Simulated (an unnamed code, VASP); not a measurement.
**AlO2 in VASP and in the unnamed code**

```
Al O
1.0
     2.48446    0.00000    0.00000
     0.00000    2.48446    0.00000
     0.00000    0.00000    5.12606
Al O
1 2
Direct
  0.00000 0.00000 0.00000
  0.50000 0.50000 0.29500
  0.50000 0.50000 0.70500
```

Change from the starting cell: species swapped into the Ga2Cu type (P4/mmm, No. 123).

Alike in both runs: task single point; functional PBE; k mesh 8 × 8 × 4; occupations gaussian, width 0.1 eV; no spin polarisation.

|  | VASP | unnamed code |
| --- | --- | --- |
| version | VASP 6.6.1 | unnamed code |
| potentials or method | VASP PAW PBE potentials, release 64 (Al, O) | scalar-relativistic, plane waves, PAW |
| plane-wave cutoff (eV) | 520 | 420 |
| valence electrons in the cell | 15 | 15 |

The unnamed code gave:

| Property | Result |
| --- | --- |
| gap on the k mesh at the Fermi level (eV) | none |
| pressure (GPa) | -12.1 |
| traceless stress, the component that is largest in VASP (GPa) | -48.57 |
| rms of the force components (eV/Å) | 2.471 |

Q: Which values does VASP return?

A: gap on the k mesh at the Fermi level (eV): none; pressure (GPa): -12.1; traceless stress, the component that is largest in VASP (GPa): -48.77; rms of the force components (eV/Å): 2.451.

Atom by atom the forces differ by 0.020 eV/Å (rms over components). A gap of «none» marks a metal or a gap that the smearing closes. The functional is the same, so the differences come from potentials, cutoffs and numerics.

Cost of the runs:

- unnamed code: 1.2 s of wall time on 1 thread of an Arm Neoverse V1, started by `dft run input.yaml --threads 1 --pin off --max-ram 2048MiB --backend cpu --events-out ev --progress --plain --runs-dir out`.

Each time is that of a single run on a shared host, so it is rough. A time includes anything else that the run computed. The unnamed code was a development build.
